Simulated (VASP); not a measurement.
# HPbNO4 (P1) in VASP: further runs

HPbNO4 is run at these levels: revPBE, HSE06; tasks: single point.

Program: VASP 6.6.1. These are calculated values, not measurements. Logs are shortened: lines on timing, memory, paths and dates and some standing lists are left out, and cuts for length are marked.

**1. The cell of the first run**

The typed cell holds 7 atoms: a = 4.204 Å, b = 4.339 Å, c = 6.729 Å, α = 71.95°, β = 72.29°, γ = 62.23°.

**2. Single point, revPBE**

INCAR reads:

```
PREC     = Accurate       # precision mode
ENCUT    = 520            # plane-wave cutoff, eV
EDIFF    = 1E-6           # SCF threshold, eV
ISMEAR   = -1             # smearing method
SIGMA    = 0.05           # smearing width, eV
LREAL    = False          # projectors in reciprocal space
LASPH    = True           # aspherical terms in the spheres
NELM     = 80             # most SCF steps
ALGO     = Normal         # electronic algorithm
ISIF     = 2              # what is computed and relaxed
LWAVE    = False          # write WAVECAR
LCHARG   = False          # write CHGCAR
GGA      = RE             # functional
NBANDS   = 31             # bands
```

KPOINTS reads:

```
regular mesh
0
Gamma
  7 7 5
```

POSCAR reads:

```
HPbNO4
1.0
    4.1992300000      0.1111700000      0.1681700000
    1.9160000000      3.8913200000      0.1256800000
    1.7608500000      1.2525900000      6.3726600000
H Pb N O
1 1 1 4
Direct
    0.8914500000      0.6820200000      0.6279600000
    0.1442600000      0.9287200000      0.8835200000
    0.2567000000      0.2886100000      0.3017100000
    0.8310800000      0.6505600000      0.7840500000
    0.3869400000      0.2238000000      0.1129500000
    0.3110400000      0.0357600000      0.4585600000
    0.0772600000      0.6063300000      0.3227500000
```

Potentials or basis: VASP PAW PBE potentials, release 64 (H, Pb_d, N, O).

Command:

```
$ cat potpaw_PBE.64/H/POTCAR potpaw_PBE.64/Pb_d/POTCAR potpaw_PBE.64/N/POTCAR potpaw_PBE.64/O/POTCAR > POTCAR
$ mpirun -np 1 vasp_std > vasp.out
```

OUTCAR:

```text
PREC = Accurate
   ENCUT = 520
   EDIFF = 1E-6
   ISMEAR = -1
   LREAL = False
   LASPH = True
   NELM = 80
   ISIF = 2
   GGA = RE

 ion  position               nearest neighbor table
   1  0.891  0.682  0.628-   4 0.98
   2  0.144  0.929  0.884-   4 2.48   4 2.51   6 2.67   4 2.72   5 2.81   7 2.84   5 2.91   5 2.93

   3  0.257  0.289  0.302-   6 1.25   7 1.26   5 1.28
   4  0.831  0.651  0.784-   1 0.98   2 2.48   2 2.51   2 2.72
   5  0.387  0.224  0.113-   3 1.28   2 2.81   2 2.91   2 2.93
   6  0.311  0.036  0.459-   3 1.25   2 2.67
   7  0.077  0.606  0.323-   3 1.26   2 2.84

  LATTYP: Found a triclinic cell.
 ALAT       =     6.7290690222
 B/A-ratio  =     1.0080435208
 C/A-ratio  =     0.6247619357
 COS(alpha) =     0.0037064377
 COS(beta)  =     0.3041824545
 COS(gamma) =     0.7937729759

  Lattice vectors:

 A1 = (   1.7608500000,   1.2525900000,   6.3726600000)
 A2 = (  -0.1551500000,  -2.6387300000,   6.2469800000)
 A3 = (   4.1992300000,   0.1111700000,   0.1681700000)

Analysis of symmetry for initial positions (statically):
=====================================================================
 Subroutine PRICEL returns:
 Original cell was already a primitive cell.

 Routine SETGRP: Setting up the symmetry group for a
 triclinic supercell.

 Subroutine GETGRP returns: Found  1 space group operations
 (whereof  1 operations were pure point group operations)
 out of a pool of  2 trial point group operations.

The static configuration has the point symmetry C_1 .

Analysis of symmetry for dynamics (positions and initial velocities):
=====================================================================
 Subroutine PRICEL returns:
 Original cell was already a primitive cell.

 Routine SETGRP: Setting up the symmetry group for a
 triclinic supercell.

 Subroutine GETGRP returns: Found  1 space group operations
 (whereof  1 operations were pure point group operations)
 out of a pool of  2 trial point group operations.

The dynamic configuration has the point symmetry C_1 .

 Subroutine INISYM returns: Found  1 space group operations
 (whereof  1 operations are pure point group operations),
 and found     1 'primitive' translations

----------------------------------------------------------------------------------------

                                     Primitive cell

  volume of cell :     101.3902

  direct lattice vectors                    reciprocal lattice vectors
     4.199230000  0.111170000  0.168170000     0.243027768 -0.118243312 -0.043910244
     1.916000000  3.891320000  0.125680000    -0.004909750  0.261012831 -0.049947232
     1.760850000  1.252590000  6.372660000    -0.006316502 -0.002027272  0.159064151

  length of vectors
     4.204066188  4.339265238  6.729069022     0.273810311  0.265794149  0.159202425

  position of ions in fractional coordinates (direct lattice)
     0.891450000  0.682020000  0.627960000
     0.144260000  0.928720000  0.883520000
     0.256700000  0.288610000  0.301710000
     0.831080000  0.650560000  0.784050000
     0.386940000  0.223800000  0.112950000
     0.311040000  0.035760000  0.458560000
     0.077260000  0.606330000  0.322750000

  ion indices of the primitive-cell ions
   primitive index   ion index
                 1           1
                 2           2
                 3           3
                 4           4
                 5           5
                 6           6
                 7           7

----------------------------------------------------------------------------------------

 KPOINTS: regular mesh

Automatic generation of k-mesh.
 Grid dimensions read from file:
 generate k-points for:    7    7    5

 Generating k-lattice:

  Cartesian coordinates                     Fractional coordinates (reciprocal lattice)
     0.034718253 -0.016891902 -0.006272892     0.142857143 -0.000000000 -0.000000000
    -0.000701393  0.037287547 -0.007135319     0.000000000  0.142857143  0.000000000
    -0.001263300 -0.000405454  0.031812830     0.000000000  0.000000000  0.200000000

  Length of vectors
     0.039115759  0.037970593  0.031840485

  Shift w.r.t. Gamma in fractional coordinates (k-lattice)
     0.000000000  0.000000000  0.000000000

 Subroutine IBZKPT returns following result:
 ===========================================

 Found    123 irreducible k-points:

 Following reciprocal coordinates:
            Coordinates               Weight
  0.000000  0.000000  0.000000      1.000000
  0.142857 -0.000000  0.000000      2.000000
  0.285714  0.000000  0.000000      2.000000
  0.428571 -0.000000  0.000000      2.000000
 -0.000000  0.142857  0.000000      2.000000
  0.142857  0.142857  0.000000      2.000000
[... 16 lines left out ...]
 -0.428571  0.428571 -0.000000      2.000000
 -0.285714  0.428571 -0.000000      2.000000
 [... further k-points ...]
   k-points           NKPTS =    123   k-points in BZ     NKDIM =    123   number of bands    NBANDS=     31
   number of dos      NEDOS =    301   number of ions     NIONS =      7
   total plane-waves  NPLWV =  51200
   dimension x,y,z NGX =    32 NGY =   32 NGZ =   50
   dimension x,y,z NGXF=    64 NGYF=   64 NGZF=  100
   ions per type =               1   1   1   4
   NGX,Y,Z   is equivalent  to a cutoff of  12.65, 12.26, 12.35 a.u.
   NGXF,Y,Z  is equivalent  to a cutoff of  25.31, 24.52, 24.71 a.u.
 SYSTEM =  unknown system
   PREC   = accura    normal or accurate (medium, high low for compatibility)
   ISTART =      0    job   : 0-new  1-cont  2-samecut
   ICHARG =      2    charge: 1-file 2-atom 10-const
   ISPIN  =      1    spin polarized calculation?
   LNONCOLLINEAR =      F non collinear calculations
   LSORBIT =      F    spin-orbit coupling
   LASPH  =      T    aspherical Exc in radial PAW
   ENCUT  =  520.0 eV  38.22 Ry    6.18 a.u.   7.82  8.07 12.51*2*pi/ulx,y,z
   NELM   =     80;   NELMIN=  2; NELMDL= -5     # of ELM steps
   EDIFF  = 0.1E-05   stopping-criterion for ELM
   LREAL  =      F    real-space projection
   EDIFFG = 0.1E-04   stopping-criterion for IOM
   NSW    =      0    number of steps for IOM
   IBRION =     -1    ionic relax: 0-MD 1-quasi-New 2-CG
   NFREE  =      0    steps in history (QN), initial steepest desc. (CG)
   ISIF   =      2    stress and relaxation
   ISYM   =      2    0-nonsym 1-usesym 2-fastsym
   POTIM  = 0.5000    time-step for ionic-motion
   TEBEG  =    0.0;   TEEND  =   0.0 temperature during run
   PSTRESS=    0.0 pullay stress
   NELECT =      44.0000    total number of electrons
   NUPDOWN=      -1.0000    fix difference up-down
   EMIN   =  10.00;   EMAX   =-10.00  energy-range for DOS
   EFERMI =   0.00;   METHOD = LEGACY
   ISMEAR =    -1;   SIGMA  =   0.05  broadening in eV -4-tet -1-fermi 0-gaus
   EFERMI_NEDOS =   21; number of points for ismear=-14 and -15
   IALGO  =     38    algorithm
   IMIX   =      4    mixing-type and parameters
     AMIX     =   0.40;   BMIX     =  1.00
     AMIX_MAG =   1.60;   BMIX_MAG =  1.00
  volume/ion in A,a.u.               =      14.48        97.74
  Fermi-wavevector in a.u.,A,eV,Ry     =   1.239444  2.342210 20.901576  1.536223
  Thomas-Fermi vector in A             =   2.373927
   LORBIT       =      0    0 simple, 1 ext, 2 COOP (PROOUT), +10 PAW based schemes
   GGA     = RE    functional components
   LHFCALC =     F    Hartree Fock is set to
   AEXX    =    0.0000 exact exchange contribution
   IVDW    =     0    specifies the selected vdW correction
   LEPSILON=     F    determine dielectric tensor
   LRPA    =     F    only Hartree local field effects (RPA)
 non-spin polarized calculation
  energy-cutoff  :      520.00
  volume of cell :      101.39
 maximum number of plane-waves:      2747
   NGX = 15   NGY = 17   NGZ = 25

 number of electron      43.9999999 magnetization

 Free energy of the ion-electron system (eV)
  ---------------------------------------------------
  ext. energy  EPLUGINS =         0.00000000
  ---------------------------------------------------
  free energy    TOTEN  =       -38.72057308 eV

  energy without entropy =      -38.72057308  energy(sigma->0) =      -38.72057308

 E-fermi :   2.1382     XC(G=0):  -8.3111

 val. band max:        1.0486305309   @ k =  -0.2857   0.2857   0.4000
 cond. band min:       3.8859787648   @ k =  -0.2857   0.4286   0.4000
 fundamental gap:      2.8373482338
 Fermi energy:         2.1381765377

 k-point     1 :       0.0000    0.0000    0.0000
  band No.  band energies     occupation
      1     -24.9655      2.00000
      2     -19.5482      2.00000
      3     -19.2226      2.00000
      4     -16.7004      2.00000
      5     -14.3848      2.00000
      6     -14.3646      2.00000
[... 23 lines left out ...]
     30      12.7701      0.00000
     31      13.4085      0.00000

 k-point     2 :       0.1429   -0.0000    0.0000
  band No.  band energies     occupation
      1     -24.9605      2.00000
      2     -19.5567      2.00000
      3     -19.2250      2.00000
      4     -16.6969      2.00000
      5     -14.3881      2.00000
      6     -14.3794      2.00000
[... 23 lines left out ...]
     30      12.3470      0.00000
     31      12.8476      0.00000

 k-point     3 :       0.2857    0.0000    0.0000
  band No.  band energies     occupation
      1     -24.9493      2.00000
      2     -19.5765      2.00000
      3     -19.2294      2.00000
      4     -16.6908      2.00000
      5     -14.3944      2.00000
      6     -14.3822      2.00000
[... 703 lines left out ...]
     30      12.2969      0.00000
     31      12.7188      0.00000

 k-point    24 :      -0.2857    0.4286   -0.0000
  band No.  band energies     occupation
      1     -24.9274      2.00000
      2     -19.6325      2.00000
      3     -19.2369      2.00000
      4     -16.6869      2.00000
      5     -14.3922      2.00000
      6     -14.3775      2.00000
[... 23 lines left out ...]
     30      11.5010      0.00000
     31      12.6400      0.00000

 [... further k-points ...]

------------------------ aborting loop because EDIFF is reached ----------------------------------------

  FORCE on cell =-STRESS in cart. coord.  units (eV):
  Direction    XX          YY          ZZ          XY          YZ          ZX
  --------------------------------------------------------------------------------------
  -------------------------------------------------------------------------------------
  Total        0.8811565      2.0711997      2.0554795     -0.0787041     -0.0577497     -0.0392725
  in kB       13.9241171     32.7292894     32.4808781     -1.2436892     -0.9125654     -0.6205880
  external PRESSURE =      26.3780948 kB  Pullay stress =       0.0000000 kB

 VOLUME and BASIS-vectors are now :
 -----------------------------------------------------------------------------
  energy-cutoff  :      520.00
  volume of cell :      101.39
      direct lattice vectors                 reciprocal lattice vectors
     4.199230000  0.111170000  0.168170000     0.243027768 -0.118243312 -0.043910244
     1.916000000  3.891320000  0.125680000    -0.004909750  0.261012831 -0.049947232
     1.760850000  1.252590000  6.372660000    -0.006316502 -0.002027272  0.159064151

 POSITION                                       TOTAL-FORCE (eV/Angst)
 -----------------------------------------------------------------------------------
      6.15590      3.53964      4.23741        -0.000432      0.004782      0.005337
      3.94095      4.73667      5.77135         0.001199      0.027885      0.003851
      2.16219      1.52953      2.00214         0.006214     -0.042498     -0.085300
      6.11696      3.60602      5.21801        -0.001284     -0.015031     -0.009679
      2.25254      1.05537      0.81299         0.036277     -0.188707     -0.442036
      2.18210      0.74812      2.97905         0.010944     -0.371943      0.465487
      2.05448      2.77229      2.14597        -0.052918      0.585512      0.062340
 -----------------------------------------------------------------------------------
    total drift:                               -0.000603     -0.000010     -0.000570

  FREE ENERGIE OF THE ION-ELECTRON SYSTEM (eV)
  ---------------------------------------------------
  free  energy   TOTEN  =       -38.7205730796 eV

  energy  without entropy=      -38.7205730795  energy(sigma->0) =      -38.72057308
```

Wall time 9.7 min (1 thread of Intel Xeon (Emerald Rapids), shared host); peak memory 0.47 GiB.

Results:

```yaml
Free_energy: -38.7206 eV
Pressure: 2.6 GPa
Largest_force: 0.596 eV/Å
Band_gap_on_the_k_mesh: 2.84 eV (least direct gap 2.86 eV)
```

Forces in eV/Å, atoms in the order of the input:
```
H    0.000  0.005  0.005
Pb   0.001  0.028  0.004
N    0.006 -0.042 -0.085
O   -0.001 -0.015 -0.010
O    0.036 -0.189 -0.442
O    0.011 -0.372  0.465
O   -0.053  0.586  0.062
```

Caveat: the standard files for N, O and F lose accuracy on very short bonds; the PAW data sets were made with another functional, which shifts forces and pressure a little; spin-orbit coupling is left out, which moves the levels of the heavy elements. A k mesh can miss the band edges.

**3. Single point, HSE06**

POSCAR is that of step 2.

INCAR.step1 reads:

```
SYSTEM = HPbNO4
PREC = Accurate
ENCUT = 520
EDIFF = 1E-5
ISMEAR = -1
SIGMA = 0.05
LREAL = .FALSE.
LASPH = .TRUE.
NELM = 80
ALGO = Normal
ISIF = 2
LWAVE = .TRUE.
NBANDS = 31
GGA = PE
```

INCAR.step2 reads:

```
SYSTEM = HPbNO4
PREC = Accurate
ENCUT = 520
EDIFF = 1E-6
ISMEAR = -1
SIGMA = 0.05
LREAL = .FALSE.
LASPH = .TRUE.
NELM = 80
ALGO = Normal
ISIF = 2
LWAVE = .FALSE.
LCHARG = .TRUE.
GGA = PE
LHFCALC = .TRUE.
HFSCREEN = 0.2079
PRECFOCK = Fast
LELF = .TRUE.
LVHAR = .TRUE.
NBANDS = 31
ISTART = 1
```

KPOINTS reads:

```
Automatic mesh
0
G
  3 3 2
  0 0 0
```

Potentials or basis: VASP PAW PBE potentials, release 64 (H, Pb_d, N, O).

Command:

```
$ cat potpaw_PBE.64/H/POTCAR potpaw_PBE.64/Pb_d/POTCAR potpaw_PBE.64/N/POTCAR potpaw_PBE.64/O/POTCAR > POTCAR
$ cp INCAR.step1 INCAR
$ mpirun -np 1 vasp_std > vasp.out
$ cp INCAR.step2 INCAR
$ mpirun -np 1 vasp_std > vasp.out
```

Run time: 13 min. Hardware: 1 thread of Intel Xeon (Emerald Rapids), shared host; peak memory 0.36 GiB.

It converged, with:

```yaml
Free_energy: -51.2430 eV
Pressure: -3.3 GPa
Largest_force: 1.040 eV/Å
Band_gap_on_the_k_mesh: 4.14 eV
```

Forces on the atoms (eV/Å):
```
H   -0.021  0.039  0.464
Pb  -0.005 -0.072 -0.068
N   -0.001 -0.021 -0.033
O    0.029  0.033 -0.391
O   -0.070  0.388  0.863
O   -0.023  0.658 -0.687
O    0.091 -1.025 -0.149
```

Stress tensor (GPa, compression positive):
```
-1.27  0.28  0.14
 0.28 -4.15 -0.12
 0.14 -0.12 -4.40
```

Levels at points of the mesh, in eV from the valence-band top:
```tsv
k point	band 20	band 21	band 22	band 23	band 24	band 25
(0.00, 0.00, 0.00)	-1.89	-1.73	-1.33	4.97	5.50	6.73
(0.00, 0.00, 0.50)	-1.82	-1.63	-1.49	4.83	4.93	6.73
```

Caveat: the k points lie up to 0.57 Å⁻¹ apart; the standard files for N, O and F lose accuracy on very short bonds; the PAW data sets were made with another functional, which shifts forces and pressure a little; spin-orbit coupling is left out, which moves the levels of the heavy elements. A k mesh can miss the band edges.
